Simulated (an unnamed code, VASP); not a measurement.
# One calculation of CoO, two programs

The input INCAR:

```
SYSTEM = CoO
  PREC = Accurate
  ENCUT = 520
  EDIFF = 1E-6
  ISMEAR = -1
  SIGMA = 0.05
  LREAL = .FALSE.
  LASPH = .TRUE.
  NELM = 150
  ALGO = Fast
  ISIF = 2
  LWAVE = .FALSE.
  LCHARG = .FALSE.
  ISPIN = 2
  MAGMOM = 2 -1 0 0
  LORBIT = 11
  LMAXMIX = 4
  GGA = PS
  NBANDS = 27
```

Contents of KPOINTS:

```
regular mesh
0
G
  10 10 5
  0 0 0
```

POSCAR

```
CoO
1.0
    3.1976457435      0.0000000000      0.0000000000
   -1.5988228718      2.7692424462      0.0000000000
    0.0000000000      0.0000000000      5.2287097100
Co O
2 2
Direct
    0.3333333333      0.6666666667      0.5033624100
    0.0000000000      0.0000000000      0.0034741400
    0.3333333333      0.6666666667      0.8715556000
    0.0000000000      0.0000000000      0.3716088500
```

input.yaml

```yaml
crystal:
  lattice:
    - [3.1976457435, 0.0, 0.0]
    - [-1.5988228718, 2.7692424462, 0.0]
    - [0.0, 0.0, 5.22870971]
  atoms:
    - { symbol: Co, position: [0.3333333333, 0.6666666667, 0.50336241], spin: 2.0 }
    - { symbol: Co, position: [0.0, 0.0, 0.00347414], spin: -1.0 }
    - { symbol: O, position: [0.3333333333, 0.6666666667, 0.8715556] }
    - { symbol: O, position: [0.0, 0.0, 0.37160885] }
hamiltonian:
  xc: pbesol
  pseudopotentials: { kind: paw }
magnetization:
  spin_polarized: true
kpoints:
  mp_grid: { grid: [10, 10, 5] }
scf:
  occupations: { method: fermi_dirac, width: 0.05 }
output:
  forces: true
  stress: true
  eigenvalues: true
  write_density: true
  write_potential: true
  elf: true
  volumetric_format: npy
```

Alike in both runs: task single point; functional PBEsol; k mesh 10 × 10 × 5; occupations fermi-dirac, width 0.05 eV; collinear spin.

|  | VASP | unnamed code |
| --- | --- | --- |
| version | VASP 6.6.1 | unnamed code |
| potentials or method | VASP PAW PBE potentials, release 64 (Co, O) | unnamed-code PAW |
| plane-wave cutoff (eV) | 520 | 420 |
| valence electrons in the cell | 30 | 46 |

VASP gave:

| Quantity | Value |
| --- | --- |
| gap on the k mesh at the Fermi level (eV) | none |
| pressure (GPa) | -10.0 |
| traceless stress, the component that is largest in VASP (GPa) | 1.26 |
| rms of the force components (eV/Å) | 0.054 |
| net moment per atom (μB) | 0.00 |
| size of the moment on the site where the two differ most (μB) | 2.23 |

Task: Which values does the unnamed code return?

Result: gap on the k mesh at the Fermi level (eV): none; pressure (GPa): -9.9; traceless stress, the component that is largest in VASP (GPa): 1.31; rms of the force components (eV/Å): 0.057; net moment per atom (μB): 0.00; size of the moment on the site where the two differ most (μB): 2.09.

VASP's potentials were made for PBE, not for PBEsol. Site moments also hang on the region over which each program counts them. Atom by atom the forces differ by 0.003 eV/Å (rms over components). A gap of «none» marks a metal or a gap that the smearing closes. VASP's potentials hold 30 valence electrons a cell and the unnamed code's 46, so a difference there can come from the potentials and not from the codes.

Run times:

|  | VASP | unnamed code |
| --- | --- | --- |
| wall time | not given | 53 s |
| run on | 1 core | 2 threads |
| processor | virtual AMD Turin | Intel Xeon at 2.5 GHz (Skylake/Cascade Lake) |
| launch command | `mpirun -np 1 vasp_std > vasp.out` | `dft run input.yaml --threads 2 --pin off --max-ram 5632MiB --backend cpu --events-out ev --progress --plain --runs-dir out` |

Each time is that of a single run on a host shared with other jobs, which can slow it. A run may also have computed things that aren't shown. The unnamed code was a development build.
